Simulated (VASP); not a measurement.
A run of VASP 6.6.1 is set up as follows.

The input INCAR:

```
PREC = Accurate
ENCUT = 600
EDIFF = 1E-6
ISMEAR = 0
SIGMA = 0.1
LREAL = F
LASPH = T
NELM = 80
ALGO = Normal
ISIF = 3
LWAVE = F
LCHARG = F
GGA = PE
IBRION = 2
NSW = 90
EDIFFG = -0.04
```

Contents of KPOINTS:

```
Automatic mesh
0
Gamma
  6 6 4
```

Contents of POSCAR:

```
Ga5N2
1.0
    4.5603079300      0.0000000000      0.0000000000
   -2.2801539700      3.9493425200      0.0000000000
    0.0000000000      0.0000000000      5.7089350100
Ga N
5 2
Direct
    0.5000000000      0.0000000000      0.0000000000
    0.0000000000      0.5000000000      0.0000000000
    0.5000000000      0.5000000000      0.0000000000
    0.3333333300      0.6666666700      0.5000000000
    0.6666666700      0.3333333300      0.5000000000
    0.0000000000      0.0000000000      0.7108500500
    0.0000000000      0.0000000000      0.2891499500
```

Potentials or basis: VASP PAW PBE potentials, release 64 (Ga_d, N).

Launch:

```bash
$ cat potpaw_PBE.64/Ga_d/POTCAR potpaw_PBE.64/N/POTCAR > POTCAR
$ mpirun -np 1 vasp_std > vasp.out
```

Q: Predict the space group after relaxing (to 0.1 Å).

A: P6/mmm (No. 191).

Q: What does it give for the relaxed cell?

A: a = 5.628 Å, b = 5.628 Å, c = 4.693 Å, α = 90.00°, β = 90.00°, γ = 120.00°.

Q: What does it give for the band gap on the k mesh?

A: Zero (an odd number of electrons rules out a gap without spin polarisation).

Q: What does it give for the relaxed volume?

A: 18.39 Å³/atom.

Stress tensor (GPa, compression positive):
```
 0.24  0.00  0.00
 0.00  0.24  0.00
 0.00  0.00 -0.10
```

Caveat: the volume moved by over 15 % at a fixed basis, so the end points are rough.

The PBE cell relaxation behind this (7 atoms in its input) took 44 min (wall time) on one MPI rank of Intel Xeon 6975P-C (Granite Rapids). The host was shared, so the time is rough.
